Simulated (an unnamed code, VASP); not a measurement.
# TiO2: VASP beside the unnamed code

Contents of POSCAR:

```
TiO2
1.0
    2.9682645463      0.0000000000      0.0000000000
    0.0002080834      4.7076067549      0.0000000000
    1.4835696211      0.2423534620      7.0834647979
Ti O
3 6
Direct
    0.0033718700      0.0003888100      0.0007031900
    0.3446402100      0.4802596500      0.3169598700
    0.6617081400      0.5204743600      0.6844963600
    0.4400381600      0.1854376900      0.1285388000
    0.7779263400      0.2977287500      0.4518780700
    0.1012362400      0.3089534200      0.8062432200
    0.9064972100      0.6918369900      0.1951715700
    0.2294071500      0.7030072800      0.5495147300
    0.5680256700      0.8153000600      0.8728271800
```

INCAR.step1

```
SYSTEM = TiO2
PREC = Accurate
ENCUT = 660
ISMEAR = 0
SIGMA = 0.01
LREAL = .FALSE.
LASPH = .TRUE.
NELM = 120
NBANDS = 46
GGA = PE
ALGO = Normal
EDIFF = 1E-5
LWAVE = .TRUE.
LCHARG = .FALSE.
GGA_COMPAT = .FALSE.
```

File INCAR.step2:

```
SYSTEM = TiO2
PREC = Accurate
ENCUT = 660
EDIFF = 1E-6
ISMEAR = 0
SIGMA = 0.01
LREAL = .FALSE.
LASPH = .TRUE.
NELM = 120
ALGO = Normal
ISIF = 2
LWAVE = .FALSE.
LCHARG = .TRUE.
METAGGA = R2SCAN
LMIXTAU = .TRUE.
LELF = .TRUE.
LVHAR = .TRUE.
NBANDS = 46
ISTART = 1
GGA_COMPAT = .FALSE.
```

KPOINTS

```
regular mesh
0
G
  8 6 4
  0 0 0
```

File input.yaml:

```yaml
crystal:
  lattice:
    - [2.9682645463, 0.0, 0.0]
    - [0.0002080834, 4.7076067549, 0.0]
    - [1.4835696211, 0.242353462, 7.0834647979]
  atoms:
    - { symbol: Ti, position: [0.00337187, 0.00038881, 0.00070319] }
    - { symbol: Ti, position: [0.34464021, 0.48025965, 0.31695987] }
    - { symbol: Ti, position: [0.66170814, 0.52047436, 0.68449636] }
    - { symbol: O, position: [0.44003816, 0.18543769, 0.1285388] }
    - { symbol: O, position: [0.77792634, 0.29772875, 0.45187807] }
    - { symbol: O, position: [0.10123624, 0.30895342, 0.80624322] }
    - { symbol: O, position: [0.90649721, 0.69183699, 0.19517157] }
    - { symbol: O, position: [0.22940715, 0.70300728, 0.54951473] }
    - { symbol: O, position: [0.56802567, 0.81530006, 0.87282718] }
kpoints:
  mp_grid: { grid: [8, 6, 4] }
  band_path:
    path:
      - [0.0, 0.0, 0.0]
      - [0.0, 0.5, 0.0]
      - [0.5, 0.0, 0.0]
      - [0.0, 0.0, -0.5]
      - [-0.5, -0.5, -0.5]
      - [-0.5, 0.0, -0.5]
      - [0.0, -0.5, -0.5]
      - [-0.5, 0.5, 0.0]
      - [0.0, 0.046875, 0.239583]
      - [0.0, 0.0, -0.15]
    npoints: 1
hamiltonian:
  xc: r2scan
scf:
  occupations: { method: fixed }
  n_extra_bands: 6
output:
  forces: true
  stress: true
  eigenvalues: true
```

Alike in both runs: functional r2SCAN; k mesh 8 × 6 × 4; no spin polarisation.

|  | VASP | unnamed code |
| --- | --- | --- |
| version | VASP 6.6.1 | unnamed code |
| potentials or method | VASP PAW PBE potentials, release 64 (Ti_sv, O) | unnamed-code PAW |
| plane-wave cutoff (eV) | 660 | 500 |
| occupations | gaussian, width 0.01 eV | fixed |
| valence electrons in the cell | 72 | 72 |
| task | single point | band structure |

```tsv
	VASP	unnamed code	unnamed code less VASP
gap on the k mesh at the Fermi level (eV)	2.63	2.62	-0.017
least direct gap on the mesh (eV)	2.69	2.68	-0.016
pressure (GPa)	-0.2	-1.2	-0.96
traceless stress, the component that is largest in VASP (GPa)	0.09	-0.28	-0.365
rms of the force components (eV/Å)	0.017	0.047	+0.0299
```

VASP's potentials were made for PBE, not for r2SCAN. Atom by atom the forces differ by 0.031 eV/Å (rms over components).

Time and hardware:

|  | VASP | unnamed code |
| --- | --- | --- |
| wall time | not given | 39 s |
| run on | 1 core | 2 threads |
| processor | Intel Xeon Platinum 8488C (Sapphire Rapids) | AMD EPYC 7R13 (Zen 3) |
| launch command | `mpirun -np 1 vasp_std > vasp.out` | `dft run input.yaml --threads 2 --pin off --max-ram 29491MiB --backend cpu --events-out ev --progress --plain --runs-dir out` |

Each run was timed once on a shared host, so it is rough. A run may also have computed things that aren't shown. The unnamed code was a development build.
